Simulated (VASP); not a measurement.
CdSe: relaxation of the atoms with r2SCAN

The system is CdSe.

```
Cd Se
1.0
     0.00000    3.03621    3.11105
     3.03621    0.00000    3.11105
     3.03621    3.03621    0.00000
Cd Se
1 1
Direct
  0.00000 0.00000 0.00000
  0.25000 0.25000 0.25000
```

This cell differs from its parent crystal: strained cell.

```json
{
 "Program": "VASP 6.6.1",
 "Task": "relaxation of the atoms",
 "Functional": "r2SCAN",
 "Potentials or basis": "VASP PAW PBE potentials, release 64 (Cd, Se)",
 "Cutoff": "500 eV",
 "k mesh": "6 × 6 × 6",
 "Occupations": "gaussian, width 0.02 eV",
 "Spin": "no spin polarisation",
 "Dipole correction": "no",
 "Further INCAR settings": "ALGO = Normal; EDIFF = 1e-07; IBRION = 2; EDIFFG = -0.002; NSW = 60"
}
```

```json
{
 "Pressure after relaxing": "0.5 GPa",
 "Band gap on the k mesh": "1.01 eV"
}
```

Stress tensor (GPa, compression positive):
```
0.68 0.00 0.00
0.00 0.68 0.00
0.00 0.00 0.25
```

Final structure:
```
CELL_PARAMETERS angstrom
0.00000 3.03621 3.11105
3.03621 0.00000 3.11105
3.03621 3.03621 0.00000
ATOMIC_POSITIONS crystal
Cd 0.00000 0.00000 0.00000
Se 0.25000 0.25000 0.25000
```

Levels at points of the mesh, in eV from the valence-band top:
```
           k point  band 6  band 7  band 8  band 9  band 10  band 11  band 12  band 13
(0.00, 0.00, 0.00)   -7.75   -0.08    0.00    0.00     1.01     6.45     6.45     6.46
(0.50, 0.00, 0.00)   -7.46   -4.34   -0.81   -0.70     2.80     6.81     6.98     7.74
(0.50, 0.50, 0.00)   -7.42   -4.11   -1.78   -1.78     3.52     4.25     9.41    10.84
(0.50, 0.00, 0.50)   -7.38   -3.98   -1.90   -1.86     3.44     4.04     9.64    10.64
```

Run time: 60 s on 1 thread of Intel(R) Xeon(R) Platinum 8375C CPU @ 2.90GHz (Ice Lake) (shared host), peak memory 0.19 GiB.

Caveat: the cell differs from its parent crystal (strained cell); the PAW data sets were made with another functional, which shifts forces and pressure a little.
